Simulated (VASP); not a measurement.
# CdSe (R3m) in VASP: electric field gradients with PBEsol

Aim: the electric field gradients of CdSe with PBEsol.

Everything below comes from runs of VASP 6.6.1. Logs are shortened: lines on timing, memory, paths and dates and some standing lists are left out, and cuts for length are marked.

## (1) The cell of the first run

Symmetry: R3m, No. 160, trigonal system. Conventional cell: a = 4.342 Å, b = 4.342 Å, c = 10.636 Å, α = 90.00°, β = 90.00°, γ = 120.00°. Cd (site symmetry 3m) has 1 Se at 1.70 Å within 2.3 Å. Within 2.3 Å of Se (site symmetry 3m) lie 1 Cd at 1.70 Å.

## (2) Electric field gradients, PBEsol (shortest bond scaled by 0.64)

INCAR

```
SYSTEM = CdSe
PREC = Accurate
ENCUT = 400
EDIFF = 1E-8
ISMEAR = -1
SIGMA = 0.03
LREAL = .FALSE.
LASPH = .TRUE.
NELM = 120
ALGO = Normal
ISIF = 2
LWAVE = .FALSE.
LCHARG = .FALSE.
GGA = PS
LEFG = .TRUE.
NBANDS = 16
GGA_COMPAT = .FALSE.
```

KPOINTS

```
Automatic mesh
0
G
  7 7 7
  0 0 0
```

POSCAR

```
CdSe
1.0
    0.0000000000      3.0702711986      3.0702711986
    3.0702711986      0.0000000000      3.0702711986
    3.0702711986      3.0702711986      0.0000000000
Cd Se
1 1
Direct
   -0.1350000000      0.0450000000      0.0450000000
    0.3850000000      0.2050000000      0.2050000000
```

Potentials or basis: VASP PAW PBE potentials, release 64 (Cd, Se).

Started as:

```sh
$ cat potpaw_PBE.64/Cd/POTCAR potpaw_PBE.64/Se/POTCAR > POTCAR
$ mpirun -np 1 vasp_std > vasp.out
```

OUTCAR:

```text
SYSTEM = CdSe
   PREC = Accurate
   ENCUT = 400
   EDIFF = 1E-8
   ISMEAR = -1
   LREAL = .FALSE.
   LASPH = .TRUE.
   NELM = 120
   ISIF = 2
   GGA = PS

 ion  position               nearest neighbor table
   1  0.865  0.045  0.045-   2 1.70   2 3.11   2 3.11   2 3.11
   2  0.385  0.205  0.205-   1 1.70   1 3.11   1 3.11   1 3.11

  LATTYP: Found a face centered cubic cell.
 ALAT       =     6.1405423972

  Lattice vectors:

 A1 = (   0.0000000000,   3.0702711986,   3.0702711986)
 A2 = (   3.0702711986,   0.0000000000,   3.0702711986)
 A3 = (   3.0702711986,   3.0702711986,   0.0000000000)

Analysis of symmetry for initial positions (statically):
=====================================================================
 Subroutine PRICEL returns:
 Original cell was already a primitive cell.

 Routine SETGRP: Setting up the symmetry group for a
 face centered cubic supercell.

 Subroutine GETGRP returns: Found  6 space group operations
 (whereof  6 operations were pure point group operations)
 out of a pool of 48 trial point group operations.

The static configuration has the point symmetry C_3v.

Analysis of symmetry for dynamics (positions and initial velocities):
=====================================================================
 Subroutine PRICEL returns:
 Original cell was already a primitive cell.

 Routine SETGRP: Setting up the symmetry group for a
 face centered cubic supercell.

 Subroutine GETGRP returns: Found  6 space group operations
 (whereof  6 operations were pure point group operations)
 out of a pool of 48 trial point group operations.

The dynamic configuration has the point symmetry C_3v.

 Subroutine INISYM returns: Found  6 space group operations
 (whereof  6 operations are pure point group operations),
 and found     1 'primitive' translations

----------------------------------------------------------------------------------------

                                     Primitive cell

  volume of cell :      57.8842

  direct lattice vectors                    reciprocal lattice vectors
     0.000000000  3.070271199  3.070271199    -0.162852063  0.162852063  0.162852063
     3.070271199  0.000000000  3.070271199     0.162852063 -0.162852063  0.162852063
     3.070271199  3.070271199  0.000000000     0.162852063  0.162852063 -0.162852063

  length of vectors
     4.342019169  4.342019169  4.342019169     0.282068048  0.282068048  0.282068048

  position of ions in fractional coordinates (direct lattice)
     0.865000000  0.045000000  0.045000000
     0.385000000  0.205000000  0.205000000

  ion indices of the primitive-cell ions
   primitive index   ion index
                 1           1
                 2           2

----------------------------------------------------------------------------------------

 KPOINTS: Automatic mesh

Automatic generation of k-mesh.
 Grid dimensions read from file:
 generate k-points for:    7    7    7

 Generating k-lattice:

  Cartesian coordinates                     Fractional coordinates (reciprocal lattice)
    -0.023264580  0.023264580  0.023264580     0.142857143  0.000000000  0.000000000
     0.023264580 -0.023264580  0.023264580     0.000000000  0.142857143  0.000000000
     0.023264580  0.023264580 -0.023264580     0.000000000  0.000000000  0.142857143

  Length of vectors
     0.040295435  0.040295435  0.040295435

  Shift w.r.t. Gamma in fractional coordinates (k-lattice)
     0.000000000  0.000000000  0.000000000

 Subroutine IBZKPT returns following result:
 ===========================================

 Found     44 irreducible k-points:

 Following reciprocal coordinates:
            Coordinates               Weight
  0.000000  0.000000  0.000000      1.000000
  0.142857  0.000000  0.000000      2.000000
  0.000000  0.142857  0.000000      6.000000
  0.285714  0.000000  0.000000      2.000000
  0.000000  0.285714  0.000000      6.000000
  0.428571  0.000000  0.000000      2.000000
[... 16 lines left out ...]
  0.285714  0.285714  0.000000      6.000000
  0.428571  0.285714  0.000000      6.000000
 [... further k-points ...]
   k-points           NKPTS =     44   k-points in BZ     NKDIM =     44   number of bands    NBANDS=     16
   number of dos      NEDOS =    301   number of ions     NIONS =      2
   total plane-waves  NPLWV =  21952
   dimension x,y,z NGX =    28 NGY =   28 NGZ =   28
   dimension x,y,z NGXF=    56 NGYF=   56 NGZF=   56
   ions per type =               1   1
   NGX,Y,Z   is equivalent  to a cutoff of  10.72, 10.72, 10.72 a.u.
   NGXF,Y,Z  is equivalent  to a cutoff of  21.44, 21.44, 21.44 a.u.
 SYSTEM =  CdSe
   PREC   = accura    normal or accurate (medium, high low for compatibility)
   ISTART =      0    job   : 0-new  1-cont  2-samecut
   ICHARG =      2    charge: 1-file 2-atom 10-const
   ISPIN  =      1    spin polarized calculation?
   LNONCOLLINEAR =      F non collinear calculations
   LSORBIT =      F    spin-orbit coupling
   LASPH  =      T    aspherical Exc in radial PAW
   ENCUT  =  400.0 eV  29.40 Ry    5.42 a.u.   7.08  7.08  7.08*2*pi/ulx,y,z
   NELM   =    120;   NELMIN=  2; NELMDL= -5     # of ELM steps
   EDIFF  = 0.1E-07   stopping-criterion for ELM
   LREAL  =      F    real-space projection
   EDIFFG = 0.1E-06   stopping-criterion for IOM
   NSW    =      0    number of steps for IOM
   IBRION =     -1    ionic relax: 0-MD 1-quasi-New 2-CG
   NFREE  =      0    steps in history (QN), initial steepest desc. (CG)
   ISIF   =      2    stress and relaxation
   ISYM   =      2    0-nonsym 1-usesym 2-fastsym
   POTIM  = 0.5000    time-step for ionic-motion
   TEBEG  =    0.0;   TEEND  =   0.0 temperature during run
   PSTRESS=    0.0 pullay stress
   NELECT =      18.0000    total number of electrons
   NUPDOWN=      -1.0000    fix difference up-down
   EMIN   =  10.00;   EMAX   =-10.00  energy-range for DOS
   EFERMI =   0.00;   METHOD = LEGACY
   ISMEAR =    -1;   SIGMA  =   0.03  broadening in eV -4-tet -1-fermi 0-gaus
   EFERMI_NEDOS =   21; number of points for ismear=-14 and -15
   IALGO  =     38    algorithm
   IMIX   =      4    mixing-type and parameters
     AMIX     =   0.40;   BMIX     =  1.00
     AMIX_MAG =   1.60;   BMIX_MAG =  1.00
  volume/ion in A,a.u.               =      28.94       195.31
  Fermi-wavevector in a.u.,A,eV,Ry     =   1.109121  2.095935 16.737199  1.230149
  Thomas-Fermi vector in A             =   2.245657
   LORBIT       =      0    0 simple, 1 ext, 2 COOP (PROOUT), +10 PAW based schemes
   GGA     = PS    functional components
   LHFCALC =     F    Hartree Fock is set to
   AEXX    =    0.0000 exact exchange contribution
   IVDW    =     0    specifies the selected vdW correction
   LEPSILON=     F    determine dielectric tensor
   LRPA    =     F    only Hartree local field effects (RPA)
 non-spin polarized calculation
  energy-cutoff  :      400.00
  volume of cell :       57.88
 maximum number of plane-waves:      1067
   NGX = 15   NGY = 15   NGZ = 15

 number of electron      18.0000007 magnetization

 Free energy of the ion-electron system (eV)
  ---------------------------------------------------
  ext. energy  EPLUGINS =         0.00000000
  ---------------------------------------------------
  free energy    TOTEN  =         3.80366029 eV

  energy without entropy =        3.80366053  energy(sigma->0) =        3.80366041

 E-fermi :   1.2500     XC(G=0):  -8.8803

 val. band max:        0.8750644425   @ k =   0.0000   0.0000   0.0000
 cond. band min:       1.5432656399   @ k =   0.0000   0.0000   0.0000
 fundamental gap:      0.6682011974
 Fermi energy:         1.2500223988

 k-point     1 :       0.0000    0.0000    0.0000
  band No.  band energies     occupation
      1     -14.5589      2.00000
      2      -9.9026      2.00000
      3      -9.9026      2.00000
      4      -8.8257      2.00000
      5      -8.2726      2.00000
      6      -8.2726      2.00000
[... 8 lines left out ...]
     15      10.8748      0.00000
     16      10.8748      0.00000
[... 419 lines left out ...]
 k-point    24 :       0.4286    0.2857    0.0000
  band No.  band energies     occupation
      1     -14.3151      2.00000
      2      -9.9044      2.00000
      3      -9.7337      2.00000
      4      -8.4432      2.00000
      5      -8.2345      2.00000
      6      -8.1735      2.00000
[... 8 lines left out ...]
     15      12.6050      0.00000
     16      14.3636      0.00000

 [... further k-points ...]

------------------------ aborting loop because EDIFF is reached ----------------------------------------

  FORCE on cell =-STRESS in cart. coord.  units (eV):
  Direction    XX          YY          ZZ          XY          YZ          ZX
  --------------------------------------------------------------------------------------
  -------------------------------------------------------------------------------------
  Total       21.2112724     21.2112724     21.2112724    -22.5406316     22.5406316    -22.5406316
  in kB      587.1067765    587.1067765    587.1067765   -623.9021069    623.9021069   -623.9021069
  external PRESSURE =     587.1067765 kB  Pullay stress =       0.0000000 kB

 VOLUME and BASIS-vectors are now :
 -----------------------------------------------------------------------------
  energy-cutoff  :      400.00
  volume of cell :       57.88
      direct lattice vectors                 reciprocal lattice vectors
     0.000000000  3.070271199  3.070271199    -0.162852063  0.162852063  0.162852063
     3.070271199  0.000000000  3.070271199     0.162852063 -0.162852063  0.162852063
     3.070271199  3.070271199  0.000000000     0.162852063  0.162852063 -0.162852063

 POSITION                                       TOTAL-FORCE (eV/Angst)
 -----------------------------------------------------------------------------------
      0.27632      2.79395      2.79395       -23.496497     23.496497     23.496497
      1.25881      1.81146      1.81146        23.496497    -23.496497    -23.496497
 -----------------------------------------------------------------------------------
    total drift:                               -0.000621      0.000617      0.000617

  FREE ENERGIE OF THE ION-ELECTRON SYSTEM (eV)
  ---------------------------------------------------
  free  energy   TOTEN  =         3.8036602877 eV

  energy  without entropy=        3.8036605319  energy(sigma->0) =        3.80366041

 Electric field gradients (V/A^2)
---------------------------------------------------------------------
 ion       V_xx      V_yy      V_zz      V_xy      V_xz      V_yz
---------------------------------------------------------------------
   1      -0.000     0.000     0.000   173.997   173.997  -174.001
   2      -0.000     0.000     0.000    19.158    19.158   -19.156
---------------------------------------------------------------------

 Electric field gradients after diagonalization (V/A^2)
 (convention: |V_zz| > |V_xx| > |V_yy|)
----------------------------------------------------------------------
 ion       V_xx      V_yy      V_zz     asymmetry (V_yy - V_xx)/ V_zz
----------------------------------------------------------------------
   1     174.001   173.996  -347.997       0.000
   2      19.158    19.157   -38.315       0.000
----------------------------------------------------------------------

           NMR quadrupolar parameters

 Cq : quadrupolar parameter    Cq=e*Q*V_zz/h
 eta: asymmetry parameters     (V_yy - V_xx)/ V_zz
 Q  : nuclear electric quadrupole moment in mb (millibarn)
----------------------------------------------------------------------
 ion       Cq(MHz)       eta       Q (mb)
----------------------------------------------------------------------
   1      -0.841       0.000       1.000
   2      -0.093       0.000       1.000
----------------------------------------------------------------------
```

Run time: 23 s. Hardware: 1 thread of AMD EPYC 7R13 (Zen 3), shared host; peak memory 0.14 GiB.

Results:

| Item | Value |
| --- | --- |
| Free energy | 3.8037 eV |
| Pressure | 58.7 GPa |
| Largest force | 40.697 eV/Å |
| Band gap on the k mesh | 0.67 eV |
| Largest electric field gradient by atom | Cd -348.0; Se -38.3 V/Å² |

Forces on the atoms (eV/Å):
```
Cd  -23.496  23.496  23.496
Se   23.496 -23.496 -23.496
```

Electric field gradients, principal values (V/Å²):
```tsv
atom	least	middle	greatest (by size)
1 Cd	173.996	174.001	-347.997
2 Se	19.157	19.158	-38.315
```

Caveat: the cell differs from its parent crystal (shortest bond scaled by 0.64); atoms lie so close that the PAW spheres overlap strongly, which falsifies energies and pressures; the cell stands under pressure; semilocal functionals underestimate gaps, and a narrow one can read as zero; without QUAD_EFG the Cq values of the log hold for a quadrupole moment of 1 mb, not for the nuclei; the PAW data sets were made with another functional, which shifts forces and pressure a little.
